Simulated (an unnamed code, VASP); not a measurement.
One calculation of TiO2, two programs

```
CELL_PARAMETERS angstrom
1.48620 -2.57418 0.00000
1.48620 -0.85806 -4.86926
10.65112 3.00321 -2.43463
ATOMIC_POSITIONS crystal
Ti 0.36663 0.52498 0.95005
Ti 0.36663 0.89997 0.20005
Ti 0.69997 0.77497 0.45005
Ti 0.03330 0.64998 0.70005
O 0.83385 0.14868 0.10015
O 0.16719 0.02368 0.35015
O 0.50052 0.89868 0.60015
O 0.83385 0.77368 0.85015
O 0.56608 0.77627 0.04995
O 0.89941 0.65127 0.29995
O 0.23275 0.52627 0.54995
O 0.56608 0.40127 0.79995
```

Alike in both runs: task single point; functional PBE; dispersion D3(BJ); k mesh 9 × 6 × 3; occupations gaussian, width 0.05 eV; no spin polarisation.

```csv
,VASP,unnamed code
version,VASP 6.6.1,unnamed code
potentials or method,"VASP PAW PBE potentials, release 64 (Ti_sv, O)","scalar-relativistic, plane waves, PAW"
plane-wave cutoff (eV),600,520
valence electrons in the cell,96,96
```

The unnamed code gave:

```
gap on the k mesh at the Fermi level (eV)                     : 0.81
least direct gap on the mesh (eV)                             : 0.93
pressure (GPa)                                                : -5.3
traceless stress, the component that is largest in VASP (GPa) : 2.65
rms of the force components (eV/Å)                            : 1.127
```

Question: Which values does VASP return?

Answer: gap on the k mesh at the Fermi level (eV): 0.80; least direct gap on the mesh (eV): 0.92; pressure (GPa): -4.9; traceless stress, the component that is largest in VASP (GPa): 2.78; rms of the force components (eV/Å): 1.131.

Atom by atom the forces differ by 0.033 eV/Å (rms over components).

Time and hardware:

|  | VASP | unnamed code |
| --- | --- | --- |
| wall time | not given | 138 s |
| run on | 1 core | 2 threads |
| processor | Intel Xeon 6975P-C (Granite Rapids) | Arm Neoverse N1 |
| launch command | `mpirun -np 1 vasp_std > vasp.out` | `dft run input.yaml --threads 2 --pin off --max-ram 4096MiB --backend cpu --events-out ev --progress --plain --runs-dir out` |

Each time is that of a single run on a host shared with other jobs, which can slow it. A run may also have computed things that aren't shown. The unnamed code was a development build.
